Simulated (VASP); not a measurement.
Wanted: the native input for a VASP 6.6.1 run.

* Task: single point
* Functional: PBEsol
* Dispersion: D3(BJ)
* Potentials or basis: VASP PAW PBE potentials, release 64 (Li_sv, F)
* Cutoff: 750 eV
* k mesh: 10 × 10 × 10
* Occupations: gaussian, width 0.05 eV
* Spin: no spin polarisation
* Dipole correction: no
* Further INCAR settings: ALGO = Normal; EDIFF = 1e-06; NBANDS = 12

The structure of LiF lies in POSCAR:

```
LiF
1.0
    0.0000000000      1.9961623320      1.9961623320
    1.9961623320      0.0000000000      1.9961623320
    1.9961623320      1.9961623320      0.0000000000
Li F
1 1
Direct
    0.0000000000      0.0000000000      0.0000000000
    0.5000000000      0.5000000000      0.5000000000
```

The input as run:

INCAR

```
SYSTEM = LiF
ALGO     = Normal         ! electronic algorithm
EDIFF    = 1E-6           ! SCF threshold, eV
ENCUT    = 750            ! plane-wave cutoff, eV
GGA      = PS             ! functional
GGA_COMPAT= .False.      
ISIF     = 2              ! what is computed and relaxed
ISMEAR   = 0              ! smearing method
IVDW     = 12             ! dispersion correction
LASPH    = .True.         ! aspherical terms in the spheres
LCHARG   = .False.        ! write CHGCAR
LREAL    = .False.        ! projectors in reciprocal space
LWAVE    = .False.        ! write WAVECAR
NBANDS   = 12             ! bands
NELM     = 120            ! most SCF steps
PREC     = Accurate       ! precision mode
SIGMA    = 0.05           ! smearing width, eV
```

KPOINTS

```
k-points
0
Gamma
  10 10 10
  0 0 0
```

Potentials or basis: VASP PAW PBE potentials, release 64 (Li_sv, F).

Run with:

```bash
$ cat potpaw_PBE.64/Li_sv/POTCAR potpaw_PBE.64/F/POTCAR > POTCAR
$ mpirun -np 1 vasp_std > vasp.out
```

Results of the run:

```json
{
 "Pressure": "-2.6 GPa",
 "Band gap on the k mesh": "9.15 eV",
 "Dispersion energy per atom": "-0.148 eV"
}
```

Caveat: the PAW data sets were made with another functional, which shifts forces and pressure a little.

Wall time 15 s on 1 thread of Intel(R) Xeon(R) Platinum 8375C CPU @ 2.90GHz (Ice Lake), with other jobs on the host, peak memory 0.16 GiB.
